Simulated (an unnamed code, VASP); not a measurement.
ZrN in VASP and in the unnamed code

The input INCAR:

```
SYSTEM = ZrN
ALGO     = Normal         ! electronic algorithm
DIPOL    = 0.5 0.5 0.500
EDIFF    = 1E-6           ! SCF threshold, eV
ENCUT    = 520            ! plane-wave cutoff, eV
GGA      = PE             ! functional
IDIPOL   = 3            
ISIF     = 2              ! what is computed and relaxed
ISMEAR   = 1              ! smearing method
LASPH    = .True.         ! aspherical terms in the spheres
LCHARG   = .False.        ! write CHGCAR
LDIPOL   = .True.       
LREAL    = .False.        ! projectors in reciprocal space
LWAVE    = .False.        ! write WAVECAR
NBANDS   = 63             ! bands
NELM     = 100            ! most SCF steps
PREC     = Accurate       ! precision mode
SIGMA    = 0.1            ! smearing width, eV
```

KPOINTS

```
k-points
0
Gamma
  12 12 1
  0 0 0
```

POSCAR

```
ZrN
1.0
    3.2492474845      0.0000000000      0.0000000000
    0.0000000000      3.2492474845      0.0000000000
    0.0000000000      0.0000000000     25.4878247293
Zr N
6 6
Direct
    0.0000000000      0.0000000000      0.2746409344
    0.5000000000      0.5000000000      0.3647845607
    0.0000000000      0.0000000000      0.4549281869
    0.5000000000      0.5000000000      0.5450718131
    0.0000000000      0.0000000000      0.6352154393
    0.5000000000      0.5000000000      0.7253590656
    0.5000000000      0.5000000000      0.2746409344
    0.0000000000      0.0000000000      0.3647845607
    0.5000000000      0.5000000000      0.4549281869
    0.0000000000      0.0000000000      0.5450718131
    0.5000000000      0.5000000000      0.6352154393
    0.0000000000      0.0000000000      0.7253590656
```

Input for the unnamed code:

```yaml
crystal:
  lattice:
    - [3.2492474845, 0.0, 0.0]
    - [0.0, 3.2492474845, 0.0]
    - [0.0, 0.0, 25.4878247293]
  atoms:
    - { symbol: Zr, position: [0.0, 0.0, 0.2746409344] }
    - { symbol: "N", position: [0.5, 0.5, 0.2746409344] }
    - { symbol: Zr, position: [0.5, 0.5, 0.3647845607] }
    - { symbol: "N", position: [0.0, 0.0, 0.3647845607] }
    - { symbol: Zr, position: [0.0, 0.0, 0.4549281869] }
    - { symbol: "N", position: [0.5, 0.5, 0.4549281869] }
    - { symbol: Zr, position: [0.5, 0.5, 0.5450718131] }
    - { symbol: "N", position: [0.0, 0.0, 0.5450718131] }
    - { symbol: Zr, position: [0.0, 0.0, 0.6352154393] }
    - { symbol: "N", position: [0.5, 0.5, 0.6352154393] }
    - { symbol: Zr, position: [0.5, 0.5, 0.7253590656] }
    - { symbol: "N", position: [0.0, 0.0, 0.7253590656] }
basis:
  ecutwfc: 420
kpoints:
  mp_grid: { grid: [12, 12, 1] }
hamiltonian:
  xc: pbe
  pseudopotentials: { kind: paw, paw: { folder: soft_1 } }
scf:
  occupations: { method: methfessel_paxton, width: 0.1 }
  n_extra_bands: 10
  max_iter: 160
output:
  forces: true
  eigenvalues: true
  write_density: true
  write_potential: true
  elf: true
  volumetric_format: npy
efield:
  axis: 3
  dipole_correction: true
```

Alike in both runs: task single point; functional PBE; k mesh 12 × 12 × 1; occupations methfessel-paxton of order 1, width 0.1 eV; no spin polarisation.

|  | VASP | unnamed code |
| --- | --- | --- |
| version | VASP 6.6.1 | unnamed code |
| potentials or method | VASP PAW PBE potentials, release 64 (Zr_sv, N), cutoff 520 eV | scalar-relativistic, plane waves, PAW |
| valence electrons in the cell | 102 | 102 |

```csv
,VASP,unnamed code,unnamed code less VASP
gap on the k mesh at the Fermi level (eV),none,none,-
rms of the force components (eV/Å),0.495,0.496,+0.0008
```

A gap of «none» marks a metal or a gap that the smearing closes. With one functional, cell and mesh, what is left measures potentials, basis and numerics. The unnamed code's warnings: vacuum below fermi, vacuum density over bound, xc potential rough in thin density.

How long it took:

- unnamed code: 18 s of wall time on 4 threads of an Intel Xeon 6975P-C (Granite Rapids), started by `dft run input.yaml --threads 4 --pin off --max-ram 10240MiB --backend cpu --events-out ev --progress --plain --runs-dir out`.

Each run was timed once on a shared host, so it is rough. A time includes anything else that the run computed. The unnamed code was a development build. These times show the scale of the cost.
